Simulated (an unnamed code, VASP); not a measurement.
One calculation of Ga4Sb3N, two programs

File INCAR:

```
ALGO = Normal ; EDIFF = 1E-6
ENCUT = 600 ; GGA = PE
GGA_COMPAT = F ; ISIF = 2
ISMEAR = -1 ; LASPH = T
LCHARG = F ; LREAL = F
LWAVE = F ; NBANDS = 46
NELM = 120 ; PREC = Accurate
SIGMA = 0.02
```

File KPOINTS:

```
k-points
0
Gamma
  6 6 2
```

POSCAR

```
Ga4Sb3N
1.0
    4.0576646380      0.0000000000      0.0000000000
    0.0000000000      4.0576646380      0.0000000000
    0.0000000000      0.0000000000     11.4472240495
N Ga Sb
1 4 3
Direct
    0.0000000000      0.0000000000      0.0000000000
    0.0000000000      0.5000000000      0.9262272264
    0.5000000000      0.0000000000      0.6423941257
    0.0000000000      0.5000000000      0.3576058743
    0.5000000000      0.0000000000      0.0737727736
    0.5000000000      0.5000000000      0.7819382097
    0.0000000000      0.0000000000      0.5000000000
    0.5000000000      0.5000000000      0.2180617903
```

Input for the unnamed code:

```yaml
crystal:
  lattice:
    - [4.057664638, 0.0, 0.0]
    - [0.0, 4.057664638, 0.0]
    - [0.0, 0.0, 11.4472240495]
  atoms:
    - { symbol: "N", position: [0.0, 0.0, 0.0] }
    - { symbol: Ga, position: [0.0, 0.5, 0.9262272264] }
    - { symbol: Sb, position: [0.5, 0.5, 0.7819382097] }
    - { symbol: Ga, position: [0.5, 0.0, 0.6423941257] }
    - { symbol: Sb, position: [0.0, 0.0, 0.5] }
    - { symbol: Ga, position: [0.0, 0.5, 0.3576058743] }
    - { symbol: Sb, position: [0.5, 0.5, 0.2180617903] }
    - { symbol: Ga, position: [0.5, 0.0, 0.0737727736] }
kpoints:
  mp_grid: { grid: [6, 6, 2] }
  band_path:
    path:
      - [[0.0, 0.0, 0.0], [1.131654489883e-52, 0.5, -7.129101757291e-68], [0.5, 0.5, -1.132706193685e-32], [0.0, 0.0, 0.0], [-9.248044194529e-50, 2.127593340365e-85, 0.5], [1.64177891799e-50, 0.5, 0.5], [0.5, 0.5, 0.5], [-9.248044194529e-50, 2.127593340365e-85, 0.5]]
      - [[1.131654489883e-52, 0.5, -7.129101757291e-68], [1.64177891799e-50, 0.5, 0.5]]
      - [[0.5, 0.5, -1.132706193685e-32], [0.5, 0.5, 0.5]]
    npoints: 10
hamiltonian:
  xc: pbe
scf:
  occupations: { method: fermi_dirac, width: 0.02 }
  n_extra_bands: 6
output:
  forces: true
  stress: true
  eigenvalues: true
```

Alike in both runs: task single point; functional PBE; k mesh 6 × 6 × 2; occupations fermi-dirac, width 0.02 eV; no spin polarisation.

```csv
,VASP,unnamed code
version,VASP 6.6.1,unnamed code
potentials or method,"VASP PAW PBE potentials, release 64 (N, Ga_d, Sb)","plane waves, PAW"
plane-wave cutoff (eV),600,420
valence electrons in the cell,72,102
```

The unnamed code gave:

```
pressure (GPa)                     : 2.4
rms of the force components (eV/Å) : 0.027
```

Question: Estimate VASP's values.

Answer: Pressure (GPa): 2.5; rms of the force components (eV/Å): 0.026.

VASP's potentials hold 72 valence electrons a cell and the unnamed code's 102, so a difference there can come from the potentials and not from the codes.

Neither program's run includes spin-orbit coupling.

Time and hardware:

|  | unnamed code | VASP |
| --- | --- | --- |
| wall time | 22 s | not given |
| run on | 4 threads | 1 core |
| processor | Arm Neoverse V2 | virtual AMD Turin |
| launch command | `dft run input.yaml --threads 4 --pin off --max-ram 6451MiB --backend cpu --events-out ev --progress --plain --runs-dir out` | `mpirun -np 1 vasp_std > vasp.out` |

Each time is that of a single run on a shared host, so it is rough. A time includes anything else that the run computed. The unnamed code was a development build. These times show the scale of the cost.
